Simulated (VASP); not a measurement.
# TiAl3 (I4/mmm) in VASP: notebook, part 3 of 3

VASP 6.6.1. The steps go on from the part before.

## 5. Relaxation of cell and atoms, PBEsol+D3(BJ)

Contents of INCAR:

```
SYSTEM = TiAl3
PREC = Accurate
ENCUT = 600
EDIFF = 1E-7
ISMEAR = -1
SIGMA = 0.05
LREAL = .False.
LASPH = .True.
NELM = 80
ALGO = Fast
ISIF = 3
LWAVE = .False.
LCHARG = .False.
GGA = PS
IVDW = 12
IBRION = 2
NSW = 60
EDIFFG = -0.01
```

Contents of KPOINTS:

```
regular mesh
0
Gamma
  10 10 10
  0 0 0
```

Contents of POSCAR:

```
TiAl3
1.0
   -1.9111067713      1.9111067713      4.2806687947
    1.9111067713     -1.9111067713      4.2806687947
    1.9111067713      1.9111067713     -4.2806687947
Ti Al
1 3
Direct
    0.0000000000      0.0000000000      0.0000000000
    0.2500000000      0.7500000000      0.5000000000
    0.7500000000      0.2500000000      0.5000000000
    0.5000000000      0.5000000000      0.0000000000
```

The run is started by

```bash
$ cat potpaw_PBE.64/Ti_sv/POTCAR potpaw_PBE.64/Al/POTCAR > POTCAR
$ mpirun -np 1 vasp_std > vasp.out
```

Wall time 40 min (1 thread of Intel Xeon Platinum 8488C (Sapphire Rapids), shared host); peak memory 0.36 GiB.

Results (log left out):

| Property | Result |
| --- | --- |
| Free energy | -23.9041 eV |
| Relaxed volume | 15.01 Å³/atom |
| Relaxed cell | a = 4.991 Å, b = 4.991 Å, c = 4.991 Å, α = 135.59°, β = 135.59°, γ = 64.61° |
| Space group after relaxing (to 0.1 Å) | I4/mmm (No. 139) |
| Energy gained by relaxing | 9.6 meV/atom |
| Ionic steps | 6 |
| Pressure after relaxing | -0.1 GPa |
| Band gap on the k mesh | zero (an odd number of electrons rules out a gap without spin polarisation) |
| Dispersion energy per atom | -0.425 eV |

The path:
```tsv
step	energy change (eV)	largest force (eV/Å)	pressure (GPa)	volume (Å³)
1	0.0000	0.0000	-4.62	62.54
2	-0.0247	0.0000	3.07	58.54
3	-0.0382	0.0000	0.01	59.98
4	-0.0382	0.0000	-0.09	60.03
5	-0.0382	0.0000	-0.10	60.03
6	-0.0382	0.0000	-0.10	60.03
```

Final structure:
```cif
data_structure
_symmetry_space_group_name_H-M 'P 1'
_symmetry_Int_Tables_number 1
_cell_length_a 4.9912
_cell_length_b 4.9912
_cell_length_c 4.9912
_cell_angle_alpha 135.594
_cell_angle_beta 135.594
_cell_angle_gamma 64.608
_cell_volume 60.03
loop_
_atom_site_label
_atom_site_type_symbol
_atom_site_fract_x
_atom_site_fract_y
_atom_site_fract_z
_atom_site_occupancy
Ti1 Ti 0.00000 0.00000 0.00000 1
Al1 Al 0.25000 0.75000 0.50000 1
Al2 Al 0.75000 0.25000 0.50000 1
Al3 Al 0.50000 0.50000 0.00000 1
```

Levels at points of the mesh, in eV from the Fermi level:
| k point | band 7 | band 8 | band 9 | band 10 | band 11 | band 12 | band 13 | band 14 |
| --- | --- | --- | --- | --- | --- | --- | --- | --- |
| (0.00, 0.00, 0.00) | -2.66 | -1.51 | -1.27 | -1.27 | 0.88 | 1.84 | 1.84 | 2.24 |
| (0.50, 0.00, 0.00) | -3.72 | -2.93 | -1.09 | -0.28 | 0.53 | 1.91 | 2.17 | 2.87 |
| (0.50, 0.50, 0.00) | -4.44 | -3.87 | -2.73 | -2.22 | -1.03 | 1.88 | 2.06 | 2.79 |
| (0.50, 0.50, 0.50) | -2.08 | -0.90 | -0.90 | -0.26 | 0.73 | 0.73 | 1.01 | 3.15 |

Caveat: the PAW data sets were made with another functional, which shifts forces and pressure a little.

## 6. Relaxation of cell and atoms, PBEsol+D4

Contents of INCAR:

```
ALGO = Fast ; EDIFF = 1E-6
EDIFFG = -0.01 ; ENCUT = 600
GGA = PS ; IBRION = 2
ISIF = 3 ; ISMEAR = -1
IVDW = 13 ; LASPH = True
LCHARG = False ; LREAL = False
LWAVE = False ; NELM = 80
NSW = 60 ; PREC = Accurate
SIGMA = 0.05
```

Contents of KPOINTS:

```
k-points
0
Gamma
  10 10 10
```

POSCAR is that of step 5.

Potentials or basis: VASP PAW PBE potentials, release 64 (Ti_sv, Al).

The run is started by

```bash
$ cat potpaw_PBE.64/Ti_sv/POTCAR potpaw_PBE.64/Al/POTCAR > POTCAR
$ mpirun -np 1 vasp_std > vasp.out
```

It took 18 min on 1 thread of Intel Xeon Platinum 8488C (Sapphire Rapids), shared host; peak memory 0.33 GiB.

The run converged. Its results:

- Free energy: -23.0111 eV
- Relaxed volume: 15.32 Å³/atom
- Relaxed cell: a = 5.027 Å, b = 5.027 Å, c = 5.027 Å, α = 135.63°, β = 135.63°, γ = 64.55°
- Space group after relaxing (to 0.1 Å): I4/mmm (No. 139)
- Energy gained by relaxing: 2.3 meV/atom
- Ionic steps: 3
- Pressure after relaxing: 0.0 GPa
- Band gap on the k mesh: zero (an odd number of electrons rules out a gap without spin polarisation)
- Dispersion energy per atom: -0.195 eV

Stress tensor (GPa, compression positive):
```
 0.08  0.00  0.00
 0.00  0.08  0.00
 0.00  0.00 -0.06
```

Step by step:
```tsv
step	energy change (eV)	largest force (eV/Å)	pressure (GPa)	volume (Å³)
1	0.0000	0.0000	-2.26	62.54
2	-0.0063	0.0000	1.36	60.57
3	-0.0092	0.0000	0.04	61.26
```

Final structure:
```cif
data_structure
_symmetry_space_group_name_H-M 'P 1'
_symmetry_Int_Tables_number 1
_cell_length_a 5.0274
_cell_length_b 5.0274
_cell_length_c 5.0274
_cell_angle_alpha 135.634
_cell_angle_beta 135.634
_cell_angle_gamma 64.546
_cell_volume 61.26
loop_
_atom_site_label
_atom_site_type_symbol
_atom_site_fract_x
_atom_site_fract_y
_atom_site_fract_z
_atom_site_occupancy
Ti1 Ti 0.00000 0.00000 0.00000 1
Al1 Al 0.25000 0.75000 0.50000 1
Al2 Al 0.75000 0.25000 0.50000 1
Al3 Al 0.50000 0.50000 0.00000 1
```

Levels at points of the mesh, in eV from the Fermi level:
```tsv
k point	band 7	band 8	band 9	band 10	band 11	band 12	band 13	band 14
(0.00, 0.00, 0.00)	-2.65	-1.47	-1.25	-1.25	0.86	1.80	1.80	2.24
(0.50, 0.00, 0.00)	-3.67	-2.93	-1.07	-0.27	0.52	1.86	2.14	2.96
(0.50, 0.50, 0.00)	-4.40	-3.81	-2.71	-2.21	-1.01	1.83	2.00	2.75
(0.50, 0.50, 0.50)	-2.05	-0.90	-0.90	-0.25	0.72	0.72	0.99	3.11
```

Caveat: the PAW data sets were made with another functional, which shifts forces and pressure a little.

## 7. The runs side by side

| level | gap on the mesh (eV) | pressure (GPa) | relaxed volume (Å³/atom) |
| --- | --- | --- | --- |
| PBEsol | none | 0.1 | 15.58 |
| PBEsol+D3(BJ) | none | -0.1 | 15.01 |
| PBEsol+D4 | none | 0.0 | 15.32 |

Alike in all rows: task relaxation of cell and atoms; potentials or basis VASP PAW PBE potentials, release 64 (Ti_sv, Al); no spin polarisation; cell relaxed; k mesh 10 × 10 × 10; cutoff (eV) 600; smearing fermi-dirac 0.05 eV.

Caveats: the PAW data sets were made with another functional, which shifts forces and pressure a little.

Total energies depend on the potentials used, so only differences within one code and one set of settings carry meaning.
